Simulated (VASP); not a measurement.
# ZnS (F-43m) in VASP: a series of runs

Runs on ZnS. Level: r2SCAN+rVV10. Tasks: single point.

Everything below comes from runs of VASP 6.6.1. Logs are shortened: lines on timing, memory, paths and dates and some standing lists are left out, and cuts for length are marked.

### 1 The cell of the first run

It takes space group F-43m (No. 216, cubic). Conventional cell: a = 5.259 Å, b = 5.259 Å, c = 5.259 Å, α = 90.00°, β = 90.00°, γ = 90.00°. Within 3.0 Å of Zn (site symmetry -43m) lie 4 S at 2.28 Å. S (site symmetry -43m) has 4 Zn at 2.28 Å within 3.0 Å.

### 2 Single point, r2SCAN+rVV10 (18.18 Å³/atom)

POSCAR reads:

```
ZnS
1.0
    0.0000000000      2.6294503188      2.6294503188
    2.6294503188      0.0000000000      2.6294503188
    2.6294503188      2.6294503188      0.0000000000
Zn S
1 1
Direct
    0.2500000000      0.2500000000      0.2500000000
    0.0000000000      0.0000000000      0.0000000000
```

INCAR.step1 reads:

```
ALGO = Normal
EDIFF = 1E-5
ENCUT = 550
GGA = PE
GGA_COMPAT = F
ISMEAR = 0
LASPH = T
LCHARG = F
LREAL = F
LWAVE = T
NBANDS = 16
NELM = 120
PREC = Accurate
SIGMA = 0.02
```

INCAR.step2 reads:

```
ALGO = Normal
BPARAM = 11.95
CPARAM = 0.0093
EDIFF = 1E-6
ENCUT = 550
GGA_COMPAT = F
ISIF = 2
ISMEAR = 0
ISTART = 1
IVDW_NL = 2
LASPH = T
LCHARG = F
LMIXTAU = T
LREAL = F
LUSE_VDW = T
LWAVE = F
METAGGA = R2SCAN
NBANDS = 16
NELM = 120
PREC = Accurate
SIGMA = 0.02
```

KPOINTS reads:

```
k-points
0
Gamma
  8 8 8
```

Potentials or basis: VASP PAW PBE potentials, release 64 (Zn, S).

Launch:

```console
$ cat potpaw_PBE.64/Zn/POTCAR potpaw_PBE.64/S/POTCAR > POTCAR
$ cp INCAR.step1 INCAR
$ mpirun -np 1 vasp_std > vasp.out
$ cp INCAR.step2 INCAR
$ mpirun -np 1 vasp_std > vasp.out
```

OUTCAR:

```text
BPARAM = 11.95
   EDIFF = 1E-6
   ENCUT = 550
   ISIF = 2
   ISMEAR = 0
   ISTART = 1
   IVDW_NL = 2
   LASPH = T
   LREAL = F
   METAGGA = R2SCAN
   NELM = 120
   PREC = Accurate

 ion  position               nearest neighbor table
   1  0.250  0.250  0.250-   2 2.28   2 2.28   2 2.28   2 2.28
   2  0.000  0.000  0.000-   1 2.28   1 2.28   1 2.28   1 2.28

  LATTYP: Found a face centered cubic cell.
 ALAT       =     5.2589006376

  Lattice vectors:

 A1 = (   0.0000000000,   2.6294503188,   2.6294503188)
 A2 = (   2.6294503188,   0.0000000000,   2.6294503188)
 A3 = (   2.6294503188,   2.6294503188,   0.0000000000)

Analysis of symmetry for initial positions (statically):
=====================================================================
 Subroutine PRICEL returns:
 Original cell was already a primitive cell.

 Routine SETGRP: Setting up the symmetry group for a
 face centered cubic supercell.

 Subroutine GETGRP returns: Found 24 space group operations
 (whereof 24 operations were pure point group operations)
 out of a pool of 48 trial point group operations.

The static configuration has the point symmetry T_d .

Analysis of symmetry for dynamics (positions and initial velocities):
=====================================================================
 Subroutine PRICEL returns:
 Original cell was already a primitive cell.

 Routine SETGRP: Setting up the symmetry group for a
 face centered cubic supercell.

 Subroutine GETGRP returns: Found 24 space group operations
 (whereof 24 operations were pure point group operations)
 out of a pool of 48 trial point group operations.

The dynamic configuration has the point symmetry T_d .

 Subroutine INISYM returns: Found 24 space group operations
 (whereof 24 operations are pure point group operations),
 and found     1 'primitive' translations

----------------------------------------------------------------------------------------

                                     Primitive cell

  volume of cell :      36.3601

  direct lattice vectors                    reciprocal lattice vectors
     0.000000000  2.629450319  2.629450319    -0.190153811  0.190153811  0.190153811
     2.629450319  0.000000000  2.629450319     0.190153811 -0.190153811  0.190153811
[... 83 lines left out ...]
   ENCUT  =  550.0 eV  40.42 Ry    6.36 a.u.   7.11  7.11  7.11*2*pi/ulx,y,z
   NELM   =    120;   NELMIN=  2; NELMDL=  0     # of ELM steps
   EDIFF  = 0.1E-05   stopping-criterion for ELM
   LREAL  =      F    real-space projection
   EDIFFG = 0.1E-04   stopping-criterion for IOM
   NSW    =      0    number of steps for IOM
   IBRION =     -1    ionic relax: 0-MD 1-quasi-New 2-CG
   NFREE  =      0    steps in history (QN), initial steepest desc. (CG)
   ISIF   =      2    stress and relaxation
   ISYM   =      2    0-nonsym 1-usesym 2-fastsym
   POTIM  = 0.5000    time-step for ionic-motion
   TEBEG  =    0.0;   TEEND  =   0.0 temperature during run
   PSTRESS=    0.0 pullay stress
   NELECT =      18.0000    total number of electrons
   NUPDOWN=      -1.0000    fix difference up-down
   EMIN   =  10.00;   EMAX   =-10.00  energy-range for DOS
   EFERMI =   0.00;   METHOD = LEGACY
   ISMEAR =     0;   SIGMA  =   0.02  broadening in eV -4-tet -1-fermi 0-gaus
   EFERMI_NEDOS =   21; number of points for ismear=-14 and -15
   IALGO  =     38    algorithm
   IMIX   =      4    mixing-type and parameters
     AMIX     =   0.40;   BMIX     =  1.00
     AMIX_MAG =   1.60;   BMIX_MAG =  1.00
  volume/ion in A,a.u.               =      18.18       122.68
  Fermi-wavevector in a.u.,A,eV,Ry     =   1.295062  2.447313 22.819510  1.677187
  Thomas-Fermi vector in A             =   2.426606
   LORBIT       =      0    0 simple, 1 ext, 2 COOP (PROOUT), +10 PAW based schemes
   METAGGA = R2SCAN    functional components
   LHFCALC =     F    Hartree Fock is set to
   AEXX    =    0.0000 exact exchange contribution
   IVDW_NL    =     2    kernel type
   BPARAM     =11.9500
   IVDW    =     0    specifies the selected vdW correction
   LEPSILON=     F    determine dielectric tensor
   LRPA    =     F    only Hartree local field effects (RPA)
 non-spin polarized calculation
 Gauss-broadening in eV      SIGMA  =   0.02
  energy-cutoff  :      550.00
  volume of cell :       36.36
 maximum number of plane-waves:      1090
   NGX = 15   NGY = 15   NGZ = 15

 number of electron      17.9999999 magnetization

 Free energy of the ion-electron system (eV)
  ---------------------------------------------------
  ext. energy  EPLUGINS =         0.00000000
  ---------------------------------------------------
  free energy    TOTEN  =       -18.31906078 eV

  energy without entropy =      -18.31906078  energy(sigma->0) =      -18.31906078

 E-fermi :   2.8060     XC(G=0): -10.7646

 val. band max:        2.6315918950   @ k =   0.0000   0.0000   0.0000
 cond. band min:       5.6439129900   @ k =   0.0000   0.0000   0.0000
 fundamental gap:      3.0123210950
 Fermi energy:         2.8059712111

 k-point     1 :       0.0000    0.0000    0.0000
  band No.  band energies     occupation
      1     -11.6804      2.00000
      2      -4.2317      2.00000
      3      -4.2317      2.00000
      4      -4.2317      2.00000
      5      -3.5735      2.00000
      6      -3.5735      2.00000
[... 433 lines left out ...]
      3      -4.0013      2.00000
      4      -3.6724      2.00000
      5      -3.5629      2.00000
      6      -3.2707      2.00000
[... 8 lines left out ...]
     15      17.0391      0.00000
     16      18.0423      0.00000

 [... further k-points ...]

------------------------ aborting loop because EDIFF is reached ----------------------------------------

  FORCE on cell =-STRESS in cart. coord.  units (eV):
  Direction    XX          YY          ZZ          XY          YZ          ZX
  --------------------------------------------------------------------------------------
  -------------------------------------------------------------------------------------
  Total        1.3256656      1.3256656      1.3256656      0.0000000      0.0000000      0.0000000
  in kB       58.4143652     58.4143652     58.4143652      0.0000000      0.0000000      0.0000000
  external PRESSURE =      58.4143652 kB  Pullay stress =       0.0000000 kB

 VOLUME and BASIS-vectors are now :
 -----------------------------------------------------------------------------
  energy-cutoff  :      550.00
  volume of cell :       36.36
      direct lattice vectors                 reciprocal lattice vectors
     0.000000000  2.629450319  2.629450319    -0.190153811  0.190153811  0.190153811
     2.629450319  0.000000000  2.629450319     0.190153811 -0.190153811  0.190153811
     2.629450319  2.629450319  0.000000000     0.190153811  0.190153811 -0.190153811

 POSITION                                       TOTAL-FORCE (eV/Angst)
 -----------------------------------------------------------------------------------
      1.31473      1.31473      1.31473         0.000000     -0.000000     -0.000000
      0.00000      0.00000      0.00000        -0.000000      0.000000      0.000000
 -----------------------------------------------------------------------------------
    total drift:                                0.000000      0.000000      0.000000

  FREE ENERGIE OF THE ION-ELECTRON SYSTEM (eV)
  ---------------------------------------------------
  free  energy   TOTEN  =       -18.3190607813 eV

  energy  without entropy=      -18.3190607813  energy(sigma->0) =      -18.31906078
```

Wall time 96 s (1 thread of Intel Xeon 8481C, shared host); peak memory 0.27 GiB.

What came out:

| Item | Value |
| --- | --- |
| Free energy | -18.3191 eV |
| Pressure | 5.8 GPa |
| Band gap on the k mesh | 3.01 eV |

Levels at points of the mesh, in eV from the valence-band top:
```
           k point  band 7  band 8  band 9  band 10  band 11  band 12
(0.00, 0.00, 0.00)    0.00    0.00    0.00     3.01     6.80     6.80
(0.50, 0.00, 0.00)   -5.92   -1.02   -1.02     3.94     7.29     7.29
(0.50, 0.50, 0.00)   -4.96   -2.61   -2.61     3.47     4.40    12.38
```

Caveat: the cell stands under pressure; the PAW data sets were made with another functional, which shifts forces and pressure a little.

(Continued in part 2 of 2.)
